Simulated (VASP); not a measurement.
# B17N15 (a cell with a defect) in VASP: notebook

B17N15 (a cell with a defect) is run at these levels: r2SCAN, HSE06, PBE; tasks: single point.

Program: VASP 6.6.1. These are calculated values, not measurements. Logs are shortened: lines on timing, memory, paths and dates and some standing lists are left out, and cuts for length are marked.

**1. The cell of the first run**

The cell holds a defect, 32 atoms: a = 6.277 Å, b = 6.277 Å, c = 6.277 Å, α = 109.47°, β = 109.47°, γ = 109.47°.

**2. Single point, r2SCAN, collinear spin**

Input file POSCAR:

```
B17N15
1.0
   -3.6241103844      3.6241103844     -3.6241103844
    3.6241103844      3.6241103844      3.6241103844
    3.6241103844     -3.6241103844     -3.6241103844
B N
17 15
Direct
    0.0047798630      0.0048259076      0.0041858986
   -0.0023925775      0.2472113957      0.7518946199
   -0.0024421445      0.5009510122      0.4983288086
    0.0049627340      0.7532554470      0.2559752793
    0.2514014212     -0.0003677035      0.7493737955
    0.2295252502      0.2550150827      0.5056166496
    0.2512526737      0.4984621572      0.2506067205
    0.2560375930      0.7552397735      0.0063371416
    0.5048365604     -0.0135901382      0.5128941255
    0.5043299385      0.2617917650      0.2372100798
    0.4989052786      0.5030847325     -0.0006397860
    0.4989184688      0.7483599946      0.7541695093
    0.7470168832      0.0014239838      0.2525416403
    0.7511039476      0.2471755145     -0.0006187052
    0.7888739497      0.5384934561      0.7895484999
    0.7512421040      0.7483467146      0.4982971790
    0.4734489468      0.2116188858      0.4631541654
   -0.0001525651     -0.0011713534      0.2498757999
    0.0004320737      0.2487828865      0.0005510474
   -0.0030692636      0.4972804432      0.7483370239
    0.0004748342      0.7494994342      0.4998800023
    0.2474798668     -0.0023344586     -0.0036204574
    0.2492440742      0.2509446057      0.7528579036
    0.2489410791      0.5019576240      0.5019326559
    0.2473959474      0.7451503542      0.2486251757
    0.5014008190     -0.0058767406      0.7564583979
    0.5013389315      0.5053565729      0.2452523971
    0.5001312884      0.7503270528      0.0014000407
    0.7540759995     -0.0027451097      0.5029433297
    0.7538405253      0.2518673451      0.2486450745
    0.7480616628      0.4975855794     -0.0028866530
    0.7480992414      0.7460280315      0.7486684363
```

Input file INCAR.step1:

```
SYSTEM = B17N15
ALGO = Normal ; EDIFF = 1E-5
ENCUT = 580 ; GGA = PE
GGA_COMPAT = .FALSE. ; ISMEAR = -1
ISPIN = 2 ; LASPH = .TRUE.
LCHARG = .FALSE. ; LREAL = Auto
LWAVE = .TRUE. ; MAGMOM = 0 0.01 0.01 0 0 0.1 0 0 0.02 0.02 0 0 0.01 0 0 0 0.19 0.04 0.01 0.01 0.01 0.01 0.03 0.03 0.01 0 0 0.01 0.04 0.04 0 0
NBANDS = 89 ; NELECT = 125.0
NELM = 200 ; NUPDOWN = 1.0
PREC = Accurate ; SIGMA = 0.01
```

Input file INCAR.step2:

```
SYSTEM = B17N15
ALGO = Normal ; EDIFF = 1E-6
ENCUT = 580 ; GGA_COMPAT = .FALSE.
ISIF = 2 ; ISMEAR = -1
ISPIN = 2 ; ISTART = 1
LASPH = .TRUE. ; LCHARG = .TRUE.
LELF = .TRUE. ; LMIXTAU = .TRUE.
LORBIT = 11 ; LREAL = Auto
LVHAR = .TRUE. ; LWAVE = .FALSE.
MAGMOM = 0 0.01 0.01 0 0 0.1 0 0 0.02 0.02 0 0 0.01 0 0 0 0.19 0.04 0.01 0.01 0.01 0.01 0.03 0.03 0.01 0 0 0.01 0.04 0.04 0 0 ; METAGGA = R2SCAN
NBANDS = 89 ; NELECT = 125.0
NELM = 200 ; NUPDOWN = 1.0
PREC = Accurate ; SIGMA = 0.01
```

Input file KPOINTS:

```
Automatic mesh
0
Gamma
  1 1 1
  0.25 0.25 0.25
```

Potentials or basis: VASP PAW PBE potentials, release 64 (B, N).

The run is started by

```bash
cat potpaw_PBE.64/B/POTCAR potpaw_PBE.64/N/POTCAR > POTCAR
cp INCAR.step1 INCAR
mpirun -np 1 vasp_std > vasp.out
cp INCAR.step2 INCAR
mpirun -np 1 vasp_std > vasp.out
```

OUTCAR:

```text
SYSTEM = B17N15
   EDIFF = 1E-6
   ENCUT = 580
   ISIF = 2
   ISMEAR = -1
   ISPIN = 2
   ISTART = 1
   LASPH = .TRUE.
   LORBIT = 11
   LREAL = Auto
   METAGGA = R2SCAN
   NELECT = 125.0
   NELM = 200
   NUPDOWN = 1.0
   PREC = Accurate

 ion  position               nearest neighbor table
   1  0.005  0.005  0.004-  19 1.55  22 1.56  18 1.57  32 1.61
   2  0.998  0.247  0.752-  19 1.55  29 1.55  23 1.57  20 1.58
   3  0.998  0.501  0.498-  21 1.55  30 1.55  24 1.57  20 1.58
   4  0.005  0.753  0.256-  21 1.55  25 1.55  18 1.57  31 1.61
   5  0.251  1.000  0.749-  22 1.56  26 1.57  21 1.57  23 1.58
   6  0.230  0.255  0.506-  24 1.52  23 1.52  18 1.56  17 1.73
[... 24 lines left out ...]
  31  0.748  0.498  0.997-  15 1.49  11 1.58  14 1.58   4 1.61
  32  0.748  0.746  0.749-  15 1.49  12 1.58  16 1.58   1 1.61

  LATTYP: Found a body centered cubic cell.
 ALAT       =     7.2482207688

  Lattice vectors:

 A1 = (  -3.6241103844,   3.6241103844,  -3.6241103844)
 A2 = (   3.6241103844,   3.6241103844,   3.6241103844)
 A3 = (   3.6241103844,  -3.6241103844,  -3.6241103844)

Analysis of symmetry for initial positions (statically):
=====================================================================
 Subroutine PRICEL returns:
 Original cell was already a primitive cell.

 Routine SETGRP: Setting up the symmetry group for a
 body centered cubic supercell.

 Subroutine GETGRP returns: Found  1 space group operations
 (whereof  1 operations were pure point group operations)
 out of a pool of 48 trial point group operations.

The static configuration has the point symmetry C_1 .

Analysis of symmetry for dynamics (positions and initial velocities):
=====================================================================
 Subroutine PRICEL returns:
 Original cell was already a primitive cell.

 Routine SETGRP: Setting up the symmetry group for a
 body centered cubic supercell.

 Subroutine GETGRP returns: Found  1 space group operations
 (whereof  1 operations were pure point group operations)
 out of a pool of 48 trial point group operations.

The dynamic configuration has the point symmetry C_1 .

Analysis of structural, dynamic, and magnetic symmetry:
=====================================================================
 Subroutine PRICEL returns:
 Original cell was already a primitive cell.

 Routine SETGRP: Setting up the symmetry group for a
 body centered cubic supercell.

 Subroutine GETGRP returns: Found  1 space group operations
 (whereof  1 operations were pure point group operations)
 out of a pool of 48 trial point group operations.

The overall configuration has the point symmetry C_1 .

 Subroutine INISYM returns: Found  1 space group operations
 (whereof  1 operations are pure point group operations),
 and found     1 'primitive' translations

----------------------------------------------------------------------------------------

                                     Primitive cell

  volume of cell :     190.3988

  direct lattice vectors                    reciprocal lattice vectors
    -3.624110384  3.624110384 -3.624110384     0.000000000  0.137964893 -0.137964893
     3.624110384  3.624110384  3.624110384     0.137964893  0.137964893  0.000000000
     3.624110384 -3.624110384 -3.624110384     0.137964893  0.000000000 -0.137964893

  length of vectors
     6.277143318  6.277143318  6.277143318     0.195111822  0.195111822  0.195111822

  position of ions in fractional coordinates (direct lattice)
     0.004779863  0.004825908  0.004185899
     0.997607423  0.247211396  0.751894620
     0.997557855  0.500951012  0.498328809
     0.004962734  0.753255447  0.255975279
     0.251401421  0.999632297  0.749373795
     0.229525250  0.255015083  0.505616650
[... 24 lines left out ...]
     0.748061663  0.497585579  0.997113347
     0.748099241  0.746028032  0.748668436

  ion indices of the primitive-cell ions
   primitive index   ion index
                 1           1
                 2           2
                 3           3
                 4           4
                 5           5
                 6           6
[... 24 lines left out ...]
                31          31
                32          32

----------------------------------------------------------------------------------------

 KPOINTS: Automatic mesh

Automatic generation of k-mesh.
 Grid dimensions read from file:
 generate k-points for:    1    1    1

 Generating k-lattice:

  Cartesian coordinates                     Fractional coordinates (reciprocal lattice)
     0.000000000  0.137964893 -0.137964893     1.000000000  0.000000000  0.000000000
     0.137964893  0.137964893  0.000000000     0.000000000  1.000000000  0.000000000
     0.137964893  0.000000000 -0.137964893     0.000000000  0.000000000  1.000000000

  Length of vectors
     0.195111822  0.195111822  0.195111822

  Shift w.r.t. Gamma in fractional coordinates (k-lattice)
     0.250000000  0.250000000  0.250000000

 Subroutine IBZKPT returns following result:
 ===========================================

 Found      1 irreducible k-points:

 Following reciprocal coordinates:
            Coordinates               Weight
  0.250000  0.250000  0.250000      2.000000
   k-points           NKPTS =      1   k-points in BZ     NKDIM =      1   number of bands    NBANDS=     89
   number of dos      NEDOS =    301   number of ions     NIONS =     32
   total plane-waves  NPLWV = 125000
   dimension x,y,z NGX =    50 NGY =   50 NGZ =   50
   dimension x,y,z NGXF=   100 NGYF=  100 NGZF=  100
   ions per type =              17  15
   NGX,Y,Z   is equivalent  to a cutoff of  13.24, 13.24, 13.24 a.u.
   NGXF,Y,Z  is equivalent  to a cutoff of  26.48, 26.48, 26.48 a.u.
 SYSTEM =  B17N15
   PREC   = accura    normal or accurate (medium, high low for compatibility)
   ISTART =      1    job   : 0-new  1-cont  2-samecut
   ICHARG =      0    charge: 1-file 2-atom 10-const
   ISPIN  =      2    spin polarized calculation?
   LNONCOLLINEAR =      F non collinear calculations
   LSORBIT =      F    spin-orbit coupling
   LASPH  =      T    aspherical Exc in radial PAW
   ENCUT  =  580.0 eV  42.63 Ry    6.53 a.u.  12.33 12.33 12.33*2*pi/ulx,y,z
   NELM   =    200;   NELMIN=  2; NELMDL=  0     # of ELM steps
   EDIFF  = 0.1E-05   stopping-criterion for ELM
   LREAL  =      T    real-space projection
   EDIFFG = 0.1E-04   stopping-criterion for IOM
   NSW    =      0    number of steps for IOM
   IBRION =     -1    ionic relax: 0-MD 1-quasi-New 2-CG
   NFREE  =      0    steps in history (QN), initial steepest desc. (CG)
   ISIF   =      2    stress and relaxation
   ISYM   =      2    0-nonsym 1-usesym 2-fastsym
   POTIM  = 0.5000    time-step for ionic-motion
   TEBEG  =    0.0;   TEEND  =   0.0 temperature during run
   PSTRESS=    0.0 pullay stress
   NELECT =     125.0000    total number of electrons
   NUPDOWN=       1.0000    fix difference up-down
   EMIN   =  10.00;   EMAX   =-10.00  energy-range for DOS
   EFERMI =   0.00;   METHOD = LEGACY
   ISMEAR =    -1;   SIGMA  =   0.01  broadening in eV -4-tet -1-fermi 0-gaus
   EFERMI_NEDOS =   21; number of points for ismear=-14 and -15
   IALGO  =     38    algorithm
   IMIX   =      4    mixing-type and parameters
     AMIX     =   0.40;   BMIX     =  1.00
     AMIX_MAG =   1.60;   BMIX_MAG =  1.00
  volume/ion in A,a.u.               =       5.95        40.15
  Fermi-wavevector in a.u.,A,eV,Ry     =   1.422842  2.688782 27.544724  2.024480
  Thomas-Fermi vector in A             =   2.543503
   LORBIT       =     11    0 simple, 1 ext, 2 COOP (PROOUT), +10 PAW based schemes
   METAGGA = R2SCAN    functional components
   LHFCALC =     F    Hartree Fock is set to
   AEXX    =    0.0000 exact exchange contribution
   IVDW    =     0    specifies the selected vdW correction
   LEPSILON=     F    determine dielectric tensor
   LRPA    =     F    only Hartree local field effects (RPA)
 spin polarized calculation
  energy-cutoff  :      580.00
  volume of cell :      190.40
 maximum number of plane-waves:      5996
 NGX is ok and might be reduce to    50

 number of electron     124.9999991 magnetization       1.0000000

 Free energy of the ion-electron system (eV)
  ---------------------------------------------------
  ext. energy  EPLUGINS =         0.00000000
  ---------------------------------------------------
  free energy    TOTEN  =      -304.56320870 eV

  energy without entropy =     -304.56320870  energy(sigma->0) =     -304.56320870

 E-fermi :   7.9462     XC(G=0): -13.5255

 val. band max:        7.6867817409   @ k =   0.2500   0.2500   0.2500
 cond. band min:       8.9265087083   @ k =   0.2500   0.2500   0.2500
 fundamental gap:      1.2397269674
 Fermi energy:         7.8252897217

 spin component 1

 k-point     1 :       0.2500    0.2500    0.2500
  band No.  band energies     occupation
      1     -12.7955      1.00000
      2     -12.6960      1.00000
      3     -12.6473      1.00000
      4     -12.1338      1.00000
      5      -9.6546      1.00000
      6      -9.6349      1.00000
[... 66 lines left out ...]
     73      15.4497      0.00000
     74      15.6990      0.00000
 Fermi energy:         7.9462408350

 spin component 2

 k-point     1 :       0.2500    0.2500    0.2500
  band No.  band energies     occupation
      1     -12.7787      1.00000
      2     -12.6522      1.00000
      3     -12.6235      1.00000
      4     -12.0855      1.00000
      5      -9.6376      1.00000
      6      -9.6179      1.00000
[... 66 lines left out ...]
     73      15.4682      0.00000
     74      15.8073      0.00000
 [bands above 74 left out]

------------------------ aborting loop because EDIFF is reached ----------------------------------------

  FORCE on cell =-STRESS in cart. coord.  units (eV):
  Direction    XX          YY          ZZ          XY          YZ          ZX
  --------------------------------------------------------------------------------------
  -------------------------------------------------------------------------------------
  Total       -6.2349355     -2.8985081     -2.6898253     -0.7698949      4.6187303      1.0362279
  in kB      -52.4660423    -24.3905083    -22.6344744     -6.4785493     38.8659194      8.7197013
  external PRESSURE =     -33.1636750 kB  Pullay stress =       0.0000000 kB

 VOLUME and BASIS-vectors are now :
 -----------------------------------------------------------------------------
  energy-cutoff  :      580.00
  volume of cell :      190.40
      direct lattice vectors                 reciprocal lattice vectors
    -3.624110384  3.624110384 -3.624110384     0.000000000  0.137964893 -0.137964893
     3.624110384  3.624110384  3.624110384     0.137964893  0.137964893  0.000000000
     3.624110384 -3.624110384 -3.624110384     0.137964893  0.000000000 -0.137964893

 POSITION                                       TOTAL-FORCE (eV/Angst)
 -----------------------------------------------------------------------------------
      0.01534      0.01964     -0.01500         0.016775      0.043416      0.012856
      0.00543      1.78641     -5.44447        -0.023394     -0.014110     -0.028043
      0.00624      3.62476     -3.60576        -0.020107      0.028880      0.013836
      3.63958      1.82018      1.78421         0.012069     -0.028097     -0.035861
      5.42748      1.81807     -0.00414        -0.011206     -0.028875     -0.017067
      1.92479     -0.07638     -1.74003         0.112926     -0.089477      0.074456
[... 24 lines left out ...]
      2.70590      0.90071     -4.52140        -0.056631      0.080434      0.057198
      2.70575      2.70163     -2.72076        -0.053262     -0.061342     -0.077902
 -----------------------------------------------------------------------------------
    total drift:                                0.009590      0.006888      0.011371

  FREE ENERGIE OF THE ION-ELECTRON SYSTEM (eV)
  ---------------------------------------------------
  free  energy   TOTEN  =      -304.5632086982 eV

  energy  without entropy=     -304.5632086982  energy(sigma->0) =     -304.56320870

 total charge

# of ion       s       p       d       tot
------------------------------------------
    1        0.674   1.312   0.000   1.986
    2        0.674   1.329   0.000   2.003
    3        0.675   1.330   0.000   2.005
    4        0.674   1.312   0.000   1.986
    5        0.670   1.314   0.000   1.984
    6        0.702   1.361   0.000   2.062
[... 24 lines left out ...]
   31        1.226   2.767   0.000   3.992
   32        1.226   2.767   0.000   3.993
--------------------------------------------------
tot         30.106  64.376   0.000  94.482

 magnetization (x)

# of ion       s       p       d       tot
------------------------------------------
    1       -0.001  -0.001   0.000  -0.002
    2        0.001   0.010   0.000   0.011
    3        0.001   0.010   0.000   0.010
    4       -0.001  -0.001   0.000  -0.002
    5       -0.000   0.002   0.000   0.002
    6        0.020   0.157   0.000   0.177
[... 24 lines left out ...]
   31       -0.000   0.001   0.000   0.001
   32       -0.000   0.000   0.000  -0.000
--------------------------------------------------
tot          0.055   0.764   0.000   0.819
```

Run time: 7.5 min. Hardware: 1 thread of Intel Xeon 8259CL, shared host; peak memory 0.5 GiB.

What came out:

```yaml
Free_energy: -304.5632 eV
Largest_force: 0.290 eV/Å
Net_moment: 1.00 μB per cell
Site_moments: B -0.00, +0.01, +0.00, +0.18, +0.03, +0.04, -0.01, +0.29 (each value once); N +0.04, +0.01, +0.03, +0.00, -0.00 (each value once) μB
Valence_electrons_inside_the_program's_atomic_spheres: B 1.99, 2.00, 1.98, 2.06, 1.97, 2.13, 2.12, 2.03, 2.04, 2.01, 2.11 (each value once); N 3.98, 4.01, 3.99, 4.04, 4.02, 4.00 (each value once)
```

Forces on the atoms (eV/Å):
```
B    0.017  0.043  0.013
B   -0.023 -0.014 -0.028
B   -0.020  0.029  0.014
B    0.012 -0.028 -0.036
B   -0.011 -0.029 -0.017
B    0.113 -0.089  0.074
B   -0.012  0.010  0.016
B   -0.042  0.021 -0.022
B    0.091  0.019 -0.001
B    0.095 -0.001 -0.033
B    0.045 -0.011  0.004
B    0.040 -0.006  0.022
B   -0.027 -0.012  0.002
B   -0.015 -0.028 -0.038
B    0.146  0.178 -0.176
B   -0.017  0.037  0.028
B   -0.238 -0.032  0.052
N    0.010  0.027 -0.015
N   -0.022 -0.008  0.007
N    0.080 -0.063  0.058
N   -0.022 -0.003  0.009
N   -0.003 -0.009  0.027
N   -0.009  0.027  0.058
N   -0.021 -0.045 -0.037
N   -0.006 -0.015  0.008
N   -0.029  0.006 -0.001
N   -0.033 -0.005 -0.001
N    0.000 -0.011  0.007
N    0.012 -0.023 -0.005
N   -0.001  0.016  0.033
N   -0.057  0.080  0.057
N   -0.053 -0.061 -0.078
```

Caveat: the k points lie up to 1.23 Å⁻¹ apart, too coarse for converged energies, forces and pressures; the cell carries a net charge on a neutralising background, which shifts energy and pressure; the cell is charged against a uniform background, so pressure and absolute levels hang on convention; the PAW data sets were made with another functional, which shifts forces and pressure a little; the total moment is fixed, so each spin has its own Fermi level and the state may be an excited one.

[end of part 1 of 2]
